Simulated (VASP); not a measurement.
# K7ScTa8O24 (a cell with a defect) in VASP: single point with PBEsol

Aim: the single point of K7ScTa8O24 (a cell with a defect) with PBEsol.

All numbers are computed with VASP 6.6.1; they aren't measurements. Logs are shortened: lines on timing, memory, paths and dates and some standing lists are left out, and cuts for length are marked.

## Step 1: The cell of the first run

The cell holds a defect, 40 atoms: a = 7.971 Å, b = 7.971 Å, c = 7.971 Å, α = 90.00°, β = 90.00°, γ = 90.00°.

## Step 2: Single point, PBEsol

INCAR

```
ALGO     = Normal         # electronic algorithm
EDIFF    = 1E-6           # SCF threshold, eV
ENCUT    = 520            # plane-wave cutoff, eV
GGA      = PS             # functional
GGA_COMPAT= False        
ISIF     = 2              # what is computed and relaxed
ISMEAR   = -1             # smearing method
ISYM     = 0            
LASPH    = True           # aspherical terms in the spheres
LCHARG   = True           # write CHGCAR
LELF     = True           # ELF
LREAL    = Auto         
LVHAR    = True         
LWAVE    = False          # write WAVECAR
NBANDS   = 179            # bands
NELECT   = 304.0        
NELM     = 120            # most SCF steps
PREC     = Accurate       # precision mode
SIGMA    = 0.05           # smearing width, eV
```

KPOINTS

```
Automatic mesh
0
Gamma
  1 1 1
  0.25 0.25 0.25
```

POSCAR

```
K7ScTa8O24
1.0
    7.9708780000      0.0000000000      0.0000000000
    0.0000000000      7.9708780000      0.0000000000
    0.0000000000      0.0000000000      7.9708780000
K Sc Ta O
7 1 8 24
Direct
    0.0018230000      0.0014630000      0.0108220000
    0.0030230000      0.0027880000      0.4914920000
    0.0003920000      0.4996050000      0.0075370000
    0.0024080000      0.4996030000      0.4944790000
    0.5003340000      0.9997940000      0.0074340000
    0.5003160000      0.0022170000      0.4944750000
    0.4998170000      0.4989340000      0.0136720000
    0.5119420000      0.5134770000      0.5970520000
    0.2533990000      0.2526570000      0.2544960000
    0.2501400000      0.2498600000      0.7513930000
    0.2546070000      0.7504390000      0.2550790000
    0.2475710000      0.7568970000      0.7541580000
    0.7513050000      0.2535770000      0.2548750000
    0.7570480000      0.2476050000      0.7535680000
    0.7502570000      0.7495180000      0.2574010000
    0.7576500000      0.7573830000      0.7572480000
    0.2539630000      0.2526440000      0.9896710000
    0.2454720000      0.2458770000      0.4953370000
    0.2432880000      0.7442610000      0.9917690000
    0.2612540000      0.7451990000      0.4975700000
    0.7439710000      0.2438890000      0.9913750000
    0.7477980000      0.2576980000      0.4972050000
    0.7516080000      0.7498640000      0.9938830000
    0.7215660000      0.7227540000      0.5001890000
    0.9973130000      0.2471280000      0.2423430000
    0.0010160000      0.2587130000      0.7466830000
    0.9955250000      0.7467880000      0.2562440000
    0.9995000000      0.7456920000      0.7375830000
    0.4981050000      0.2471100000      0.2475890000
    0.5016120000      0.2745370000      0.7224420000
    0.4970060000      0.7468440000      0.2388940000
    0.5000140000      0.7313330000      0.7415570000
    0.2475830000      0.9965950000      0.2434360000
    0.2590590000      0.0006280000      0.7459120000
    0.2478410000      0.4975050000      0.2468180000
    0.2739170000      0.5014280000      0.7238800000
    0.7475460000      0.9948340000      0.2547810000
    0.7455100000      0.9991070000      0.7387630000
    0.7472270000      0.4963460000      0.2402960000
    0.7317770000      0.4997880000      0.7394810000
```

Potentials or basis: VASP PAW PBE potentials, release 64 (K_sv, Sc_sv, Ta_pv, O).

Command:

```console
cat potpaw_PBE.64/K_sv/POTCAR potpaw_PBE.64/Sc_sv/POTCAR potpaw_PBE.64/Ta_pv/POTCAR potpaw_PBE.64/O/POTCAR > POTCAR
mpirun -np 1 vasp_std > vasp.out
```

OUTCAR:

```text
EDIFF = 1E-6
   ENCUT = 520
   GGA = PS
   ISIF = 2
   ISMEAR = -1
   ISYM = 0
   LASPH = True
   LREAL = Auto
   NELECT = 304.0
   NELM = 120
   PREC = Accurate

 ion  position               nearest neighbor table
   1  0.002  0.001  0.011-  25 2.69  33 2.70  37 2.81  19 2.82  27 2.82  21 2.83  23 2.83  17 2.84
                            16 3.41   9 3.44  13 3.44  12 3.44  11 3.44  14 3.44  15 3.45  10 3.48
   2  0.003  0.003  0.491-  18 2.74  27 2.77  37 2.78  33 2.78  25 2.78  28 2.84  38 2.85  22 2.88
                            34 2.88  26 2.88   9 3.39  13 3.40  15 3.41  11 3.41  14 3.47  12 3.47
   3  0.000  0.500  0.008-  39 2.74  35 2.74  25 2.75  19 2.75  27 2.80  23 2.81  17 2.82  26 2.83
                            21 2.89  13 3.42   9 3.44  14 3.45  15 3.45  16 3.46  11 3.46  10 3.48
   4  0.002  0.500  0.494-  27 2.74  28 2.76  35 2.78  26 2.78  22 2.80  18 2.80  36 2.83  20 2.84
                            25 2.84  24 2.86  39 2.87  13 3.39   9 3.40  15 3.40  11 3.42  10 3.47
   5  0.500  1.000  0.007-  31 2.73  29 2.75  21 2.75  33 2.76  37 2.79  17 2.82  23 2.83  34 2.84
                            11 3.42   9 3.44  12 3.45  16 3.45  15 3.45  13 3.46  10 3.48  14 3.49
   6  0.500  0.002  0.494-  37 2.75  38 2.76  29 2.77  34 2.78  20 2.80  18 2.81  30 2.83  22 2.84
                            33 2.84  24 2.84  31 2.88  11 3.39   9 3.39  15 3.41  13 3.42  10 3.47
   7  0.500  0.499  0.014-  31 2.67  39 2.67  35 2.74  29 2.74  17 2.78  21 2.82  19 2.83  23 2.84
                            32 2.85  40 2.86   8 3.32   9 3.38  13 3.40  11 3.40  15 3.43  10 3.50
   8  0.512  0.513  0.597-  32 2.09  40 2.09  36 2.15  30 2.15  24 2.48  16 3.04  12 3.13  14 3.14
                            10 3.21   7 3.32
   9  0.253  0.253  0.254-  18 1.92  29 1.95  35 1.95  33 2.04  25 2.04  17 2.11   7 3.38   6 3.39
                             2 3.39   4 3.40   1 3.44   5 3.44   3 3.44
  10  0.250  0.250  0.751-  17 1.90  26 1.99  34 1.99  36 2.03  30 2.03  18 2.04   8 3.21   2 3.47
                             4 3.47   6 3.47   3 3.48   1 3.48   5 3.48   7 3.50
  11  0.255  0.750  0.255-  20 1.93  31 1.94  33 1.97  35 2.02  27 2.07  19 2.10   6 3.39   7 3.40
                             2 3.41   4 3.42   5 3.42   1 3.44   3 3.46
[... 17 lines left out ...]
  24  0.722  0.723  0.500-  15 1.96  16 2.09   8 2.48   6 2.84   4 2.86
  25  0.997  0.247  0.242-  13 1.96   9 2.04   1 2.69   3 2.75   2 2.78   4 2.84
  26  0.001  0.259  0.747-  14 1.95  10 1.99   4 2.78   3 2.83   2 2.88
  27  0.996  0.747  0.256-  15 1.96  11 2.07   4 2.74   2 2.77   3 2.80   1 2.82
  28  0.999  0.746  0.738-  16 1.94  12 1.98   4 2.76   2 2.84
  29  0.498  0.247  0.248-   9 1.95  13 2.02   7 2.74   5 2.75   6 2.77
  30  0.502  0.275  0.722-  10 2.03  14 2.06   8 2.15   6 2.83
  31  0.497  0.747  0.239-  11 1.94  15 2.02   7 2.67   5 2.73   6 2.88
  32  0.500  0.731  0.742-  12 2.02  16 2.07   8 2.09   7 2.85
  33  0.248  0.997  0.243-  11 1.97   9 2.04   1 2.70   5 2.76   2 2.78   6 2.84
  34  0.259  0.001  0.746-  12 1.95  10 1.99   6 2.78   5 2.84   2 2.88
  35  0.248  0.498  0.247-   9 1.95  11 2.02   7 2.74   3 2.74   4 2.78
  36  0.274  0.501  0.724-  10 2.03  12 2.06   8 2.15   4 2.83
  37  0.748  0.995  0.255-  15 1.96  13 2.06   6 2.75   2 2.78   5 2.79   1 2.81
  38  0.746  0.999  0.739-  16 1.93  14 1.99   6 2.76   2 2.85
  39  0.747  0.496  0.240-  13 1.94  15 2.02   7 2.67   3 2.74   4 2.87
  40  0.732  0.500  0.739-  14 2.02  16 2.07   8 2.09   7 2.86

IMPORTANT INFORMATION: All symmetrisations will be switched off!
NOSYMM: (Re-)initialisation of all symmetry stuff for point group C_1.

----------------------------------------------------------------------------------------

                                     Primitive cell

  volume of cell :     506.4289

  direct lattice vectors                    reciprocal lattice vectors
     7.970878000  0.000000000  0.000000000     0.125456694  0.000000000  0.000000000
     0.000000000  7.970878000  0.000000000     0.000000000  0.125456694  0.000000000
     0.000000000  0.000000000  7.970878000     0.000000000  0.000000000  0.125456694

  length of vectors
     7.970878000  7.970878000  7.970878000     0.125456694  0.125456694  0.125456694

  position of ions in fractional coordinates (direct lattice)
     0.001823000  0.001463000  0.010822000
     0.003023000  0.002788000  0.491492000
     0.000392000  0.499605000  0.007537000
     0.002408000  0.499603000  0.494479000
     0.500334000  0.999794000  0.007434000
     0.500316000  0.002217000  0.494475000
[... 32 lines left out ...]
     0.747227000  0.496346000  0.240296000
     0.731777000  0.499788000  0.739481000

  ion indices of the primitive-cell ions
   primitive index   ion index
                 1           1
                 2           2
                 3           3
                 4           4
                 5           5
                 6           6
[... 32 lines left out ...]
                39          39
                40          40

----------------------------------------------------------------------------------------

 KPOINTS: Automatic mesh

Automatic generation of k-mesh.
 Grid dimensions read from file:
 generate k-points for:    1    1    1

 Generating k-lattice:

  Cartesian coordinates                     Fractional coordinates (reciprocal lattice)
     0.125456694  0.000000000  0.000000000     1.000000000  0.000000000  0.000000000
     0.000000000  0.125456694  0.000000000     0.000000000  1.000000000  0.000000000
     0.000000000  0.000000000  0.125456694     0.000000000  0.000000000  1.000000000

  Length of vectors
     0.125456694  0.125456694  0.125456694

  Shift w.r.t. Gamma in fractional coordinates (k-lattice)
     0.250000000  0.250000000  0.250000000

 Subroutine IBZKPT returns following result:
 ===========================================

 Found      4 irreducible k-points:

 Following reciprocal coordinates:
            Coordinates               Weight
  0.250000  0.250000  0.250000      2.000000
 -0.250000  0.250000  0.250000      2.000000
 -0.250000 -0.250000  0.250000      2.000000
  0.250000 -0.250000  0.250000      2.000000
   k-points           NKPTS =      4   k-points in BZ     NKDIM =      4   number of bands    NBANDS=    179
   number of dos      NEDOS =    301   number of ions     NIONS =     40
   total plane-waves  NPLWV = 216000
   dimension x,y,z NGX =    60 NGY =   60 NGZ =   60
   dimension x,y,z NGXF=   120 NGYF=  120 NGZF=  120
   ions per type =               7   1   8  24
   NGX,Y,Z   is equivalent  to a cutoff of  12.51, 12.51, 12.51 a.u.
   NGXF,Y,Z  is equivalent  to a cutoff of  25.03, 25.03, 25.03 a.u.
 SYSTEM =  unknown system
   PREC   = accura    normal or accurate (medium, high low for compatibility)
   ISTART =      0    job   : 0-new  1-cont  2-samecut
   ICHARG =      2    charge: 1-file 2-atom 10-const
   ISPIN  =      1    spin polarized calculation?
   LNONCOLLINEAR =      F non collinear calculations
   LSORBIT =      F    spin-orbit coupling
   LASPH  =      T    aspherical Exc in radial PAW
   ENCUT  =  520.0 eV  38.22 Ry    6.18 a.u.  14.82 14.82 14.82*2*pi/ulx,y,z
   NELM   =    120;   NELMIN=  2; NELMDL= -5     # of ELM steps
   EDIFF  = 0.1E-05   stopping-criterion for ELM
   LREAL  =      T    real-space projection
   EDIFFG = 0.1E-04   stopping-criterion for IOM
   NSW    =      0    number of steps for IOM
   IBRION =     -1    ionic relax: 0-MD 1-quasi-New 2-CG
   NFREE  =      0    steps in history (QN), initial steepest desc. (CG)
   ISIF   =      2    stress and relaxation
   ISYM   =      0    0-nonsym 1-usesym 2-fastsym
   POTIM  = 0.5000    time-step for ionic-motion
   TEBEG  =    0.0;   TEEND  =   0.0 temperature during run
   PSTRESS=    0.0 pullay stress
   NELECT =     304.0000    total number of electrons
   NUPDOWN=      -1.0000    fix difference up-down
   EMIN   =  10.00;   EMAX   =-10.00  energy-range for DOS
   EFERMI =   0.00;   METHOD = LEGACY
   ISMEAR =    -1;   SIGMA  =   0.05  broadening in eV -4-tet -1-fermi 0-gaus
   EFERMI_NEDOS =   21; number of points for ismear=-14 and -15
   IALGO  =     38    algorithm
   IMIX   =      4    mixing-type and parameters
     AMIX     =   0.40;   BMIX     =  1.00
     AMIX_MAG =   1.60;   BMIX_MAG =  1.00
  volume/ion in A,a.u.               =      12.66        85.44
  Fermi-wavevector in a.u.,A,eV,Ry     =   1.380998  2.609709 25.948443  1.907157
  Thomas-Fermi vector in A             =   2.505824
   LORBIT       =      0    0 simple, 1 ext, 2 COOP (PROOUT), +10 PAW based schemes
   GGA     = PS    functional components
   LHFCALC =     F    Hartree Fock is set to
   AEXX    =    0.0000 exact exchange contribution
   IVDW    =     0    specifies the selected vdW correction
   LEPSILON=     F    determine dielectric tensor
   LRPA    =     F    only Hartree local field effects (RPA)
 non-spin polarized calculation
  energy-cutoff  :      520.00
  volume of cell :      506.43
 maximum number of plane-waves:     13601
   NGX = 29   NGY = 29   NGZ = 29

 number of electron     304.0000010 magnetization

 Free energy of the ion-electron system (eV)
  ---------------------------------------------------
  ext. energy  EPLUGINS =         0.00000000
  ---------------------------------------------------
  free energy    TOTEN  =      -357.81656592 eV

  energy without entropy =     -357.81656592  energy(sigma->0) =     -357.81656592

 E-fermi :   3.0809     XC(G=0): -11.0897

 val. band max:        1.7988510702   @ k =   0.2500   0.2500   0.2500
 cond. band min:       4.4008993303   @ k =   0.2500  -0.2500   0.2500
 fundamental gap:      2.6020482601
 Fermi energy:         3.0808807707

 k-point     1 :       0.2500    0.2500    0.2500
  band No.  band energies     occupation
      1     -46.8730      2.00000
      2     -32.6223      2.00000
      3     -32.5965      2.00000
      4     -32.5651      2.00000
      5     -32.5579      2.00000
      6     -32.5334      2.00000
[... 657 lines left out ...]
    163       6.2026      0.00000
    164       6.2904      0.00000
 [bands above 164 left out]

------------------------ aborting loop because EDIFF is reached ----------------------------------------

  FORCE on cell =-STRESS in cart. coord.  units (eV):
  Direction    XX          YY          ZZ          XY          YZ          ZX
  --------------------------------------------------------------------------------------
  -------------------------------------------------------------------------------------
  Total      -14.6736024    -14.5430456    -10.5830112     -0.2613719      1.3091518      1.1495140
  in kB      -46.4225342    -46.0094946    -33.4812261     -0.8268962      4.1417331      3.6366906
  external PRESSURE =     -41.9710850 kB  Pullay stress =       0.0000000 kB

 VOLUME and BASIS-vectors are now :
 -----------------------------------------------------------------------------
  energy-cutoff  :      520.00
  volume of cell :      506.43
      direct lattice vectors                 reciprocal lattice vectors
     7.970878000  0.000000000  0.000000000     0.125456694  0.000000000  0.000000000
     0.000000000  7.970878000  0.000000000     0.000000000  0.125456694  0.000000000
     0.000000000  0.000000000  7.970878000     0.000000000  0.000000000  0.125456694

 POSITION                                       TOTAL-FORCE (eV/Angst)
 -----------------------------------------------------------------------------------
      0.01453      0.01166      0.08626        -0.004444     -0.009276     -0.013524
      0.02410      0.02222      3.91762         0.000375     -0.002649     -0.000867
      0.00312      3.98229      0.06008         0.000644     -0.000544     -0.008615
      0.01919      3.98227      3.94143        -0.004174     -0.004423     -0.002412
      3.98810      7.96924      0.05926        -0.004864      0.003909     -0.005910
      3.98796      0.01767      3.94140        -0.003751     -0.008697     -0.001245
[... 32 lines left out ...]
      5.95606      3.95631      1.91537         0.026937      0.071509      0.020125
      5.83291      3.98375      5.89431         0.032491      0.068018      0.031068
 -----------------------------------------------------------------------------------
    total drift:                                0.000199     -0.004413     -0.035640

  FREE ENERGIE OF THE ION-ELECTRON SYSTEM (eV)
  ---------------------------------------------------
  free  energy   TOTEN  =      -357.8165659158 eV

  energy  without entropy=     -357.8165659158  energy(sigma->0) =     -357.81656592
```

It took 17 min on 1 thread of Intel Xeon (Emerald Rapids), shared host; peak memory 0.64 GiB.

Results:

```
Free energy   : -357.8166 eV
Largest force : 0.211 eV/Å
```

Forces on the atoms (eV/Å):
```
K   -0.004 -0.009 -0.014
K    0.000 -0.003 -0.001
K    0.001 -0.001 -0.009
K   -0.004 -0.004 -0.002
K   -0.005  0.004 -0.006
K   -0.004 -0.009 -0.001
K   -0.009 -0.007 -0.008
Sc  -0.021 -0.012 -0.132
Ta  -0.107 -0.096 -0.143
Ta  -0.060 -0.058 -0.109
Ta  -0.145 -0.107 -0.103
Ta  -0.056 -0.063 -0.106
Ta  -0.114 -0.136 -0.114
Ta  -0.067 -0.058 -0.095
Ta  -0.090 -0.088 -0.125
Ta  -0.092 -0.091 -0.097
O    0.039  0.036  0.109
O    0.059  0.054  0.098
O    0.021  0.023  0.108
O    0.053  0.019  0.069
O    0.026  0.019  0.110
O    0.022  0.061  0.066
O    0.014  0.017  0.130
O    0.023  0.012  0.078
O    0.066  0.023  0.015
O    0.017 -0.012  0.007
O    0.064  0.020  0.017
O    0.061  0.002  0.009
O    0.061  0.021  0.033
O    0.008 -0.028  0.015
O    0.081  0.027  0.021
O    0.071  0.036  0.029
O    0.027  0.062  0.012
O   -0.012  0.022  0.012
O    0.018  0.053  0.034
O   -0.025  0.001  0.014
O    0.018  0.061  0.022
O    0.005  0.069  0.005
O    0.027  0.072  0.020
O    0.032  0.068  0.031
```

Levels at points of the mesh, in eV from the Fermi level:
```csv
k point,band 149,band 150,band 151,band 152,band 153,band 154,band 155,band 156
"(0.25, 0.25, 0.25)",-1.61,-1.60,-1.55,-1.28,1.35,1.80,1.82,1.89
```

Caveat: the cell carries a net charge on a neutralising background, which shifts energy and pressure; the cell is charged against a uniform background, so pressure and absolute levels hang on convention; the PAW data sets were made with another functional, which shifts forces and pressure a little; spin-orbit coupling is left out, which moves the levels of the heavy elements.
